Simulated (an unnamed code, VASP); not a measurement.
**One calculation of HfCuSi3, two programs**

```
Hf Si Cu
1.0
     4.17940    0.00000    0.00000
     0.00000    4.17940    0.00000
     0.00000    0.00000    4.17940
Hf Si Cu
1 3 1
Cartesian
  0.0000 0.0000 0.0000
  0.0000 2.0897 2.0897
  2.0897 0.0000 2.0897
  2.0897 2.0897 0.0000
  2.0897 2.0897 2.0897
```

Alike in both runs: task relaxation of cell and atoms; functional PBE; k mesh 4 × 4 × 4; occupations gaussian, width 0.1 eV; no spin polarisation.

```csv
,VASP,unnamed code
version,VASP 6.6.1,unnamed code
potentials or method,"VASP PAW PBE potentials, release 64 (Hf_pv, Si, Cu), cutoff 600 eV","scalar-relativistic, plane waves, PAW"
valence electrons in the cell,33,57
```

VASP gave:

| Item | Value |
| --- | --- |
| gap on the k mesh at the Fermi level, each at its own relaxed structure (eV) | none |
| relaxed volume (Å³/atom) | 17.76 |
| relaxed cell length with the largest relative difference (Å) | 4.462 |

Task: What did the unnamed code give for the same quantities?

Result: gap on the k mesh at the Fermi level, each at its own relaxed structure (eV): none; relaxed volume (Å³/atom): 17.71; relaxed cell length with the largest relative difference (Å): 4.457.

A gap of «none» marks a metal or a gap that the smearing closes. VASP's potentials hold 33 valence electrons a cell and the unnamed code's 57, so a difference there can come from the potentials and not from the codes.

The k mesh is coarse, so the values compare programs but aren't converged. Spin-orbit coupling is off throughout. Noted on VASP's run: the volume moved by over 15 %.

How long it took:

|  | VASP | unnamed code |
| --- | --- | --- |
| wall time | not given | 10 s |
| run on | 1 core | 1 thread |
| processor | Intel Xeon Platinum 8259CL (Skylake/Cascade Lake) | Arm Neoverse V2 |
| launch command | `mpirun -np 1 vasp_std > vasp.out` | `dft run input.yaml --threads 1 --pin off --max-ram 2560MiB --backend cpu --events-out ev --progress --plain --runs-dir out` |

Each time is that of a single run on a host shared with other jobs, which can slow it. The unnamed code's time covers its whole relaxation, of 5 steps. The unnamed code was a development build.
